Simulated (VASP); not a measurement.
Here is a VASP 6.6.1 calculation.

Contents of INCAR:

```
SYSTEM = Si3B5
PREC = Accurate
ENCUT = 500
EDIFF = 1E-6
ISMEAR = 0
SIGMA = 0.2
LREAL = .FALSE.
LASPH = .TRUE.
NELM = 120
ALGO = Normal
ISIF = 2
LWAVE = .FALSE.
LCHARG = .FALSE.
GGA = PE
NBANDS = 24
GGA_COMPAT = .FALSE.
```

KPOINTS

```
Automatic mesh
0
G
  5 5 2
  0 0 0
```

File POSCAR:

```
Si3B5
1.0
    3.3173601182      0.0000000000      0.0000000000
    0.0000000000      3.3173601182      0.0000000000
    0.0000000000      0.0000000000      6.3806044052
Si B
3 5
Direct
    0.0000000000      0.0000000000      0.5000000000
    0.5000000000      0.5000000000      0.0000000000
    0.5000000000      0.5000000000      0.5000000000
    0.0000000000      0.5000000000      0.2362201938
    0.0000000000      0.5000000000      0.7637798062
    0.5000000000      0.0000000000      0.2362201938
    0.5000000000      0.0000000000      0.7637798062
    0.0000000000      0.0000000000      0.0000000000
```

Potentials or basis: VASP PAW PBE potentials, release 64 (Si, B).

Launch:

```sh
$ cat potpaw_PBE.64/Si/POTCAR potpaw_PBE.64/B/POTCAR > POTCAR
$ mpirun -np 1 vasp_std > vasp.out
```

Task: What does it give for the pressure?

Result: -0.3 GPa.

Task: What does it give for the largest force?

Result: 0.048 eV/Å.

Stress tensor (GPa, compression positive):
```
-0.31  0.00  0.00
 0.00 -0.31  0.00
 0.00  0.00 -0.44
```

Caveat: the k points lie up to 0.49 Å⁻¹ apart, too coarse for converged energies and pressures of a metal; an odd number of electrons without spin polarisation forces a metal; a magnetic or distorted state may lie lower.

Time and hardware: the PBE single point behind this (8 atoms in its input) took 12 s of wall time on one MPI rank of Intel Xeon (Emerald Rapids). The host was shared with other jobs, which can slow a run.
